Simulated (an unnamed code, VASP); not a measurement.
**One calculation of Cu5Au, two programs**

```
Cu Au
1.0
     0.00000    0.00000    4.25074
     3.91858    2.26239    0.00000
    -3.91858    2.26239    0.00000
Cu Au
5 1
Direct
  0.25000 0.34850 0.33333
  0.25000 0.65150 0.98483
  0.25000 0.00000 0.68184
  0.75000 0.33333 0.00000
  0.75000 0.66667 0.66667
  0.75000 0.00000 0.33333
```

Alike in both runs: functional r2SCAN; k mesh 8 × 12 × 12; occupations gaussian, width 0.1 eV; no spin polarisation.

The unnamed code relaxed the structure, and its values are those at the end. VASP's run is a single point on that final structure, the one shown.

|  | VASP | unnamed code |
| --- | --- | --- |
| version | VASP 6.6.1 | unnamed code |
| potentials or method | VASP PAW PBE potentials, release 64 (Cu, Au) | scalar-relativistic, plane waves, PAW |
| plane-wave cutoff (eV) | 520 | 500 |
| valence electrons in the cell | 66 | 114 |

```csv
,VASP,unnamed code,unnamed code less VASP
gap on the k mesh at the Fermi level (eV),none,none,-
pressure (GPa),0.5,0.0,-0.52
```

VASP's potentials were made for PBE, not for r2SCAN. A gap of «none» marks a metal or a gap that the smearing closes. VASP's potentials hold 66 valence electrons a cell and the unnamed code's 114, so a difference there can come from the potentials and not from the codes.

Neither program's run includes spin-orbit coupling.

Cost of the runs:

|  | unnamed code | VASP |
| --- | --- | --- |
| wall time | 285 s | not given |
| run on | 1 thread | 1 core |
| processor | Intel Xeon 6975P-C (Granite Rapids) | virtual AMD Turin |
| launch command | `dft run input.yaml --threads 1 --pin off --max-ram 2560MiB --backend cpu --events-out ev --progress --plain --runs-dir out` | `mpirun -np 1 vasp_std > vasp.out` |

Each time is that of a single run on a host shared with other jobs, which can slow it. The unnamed code's time covers its whole relaxation, of 5 steps. The unnamed code was a development build. These times show the scale of the cost.
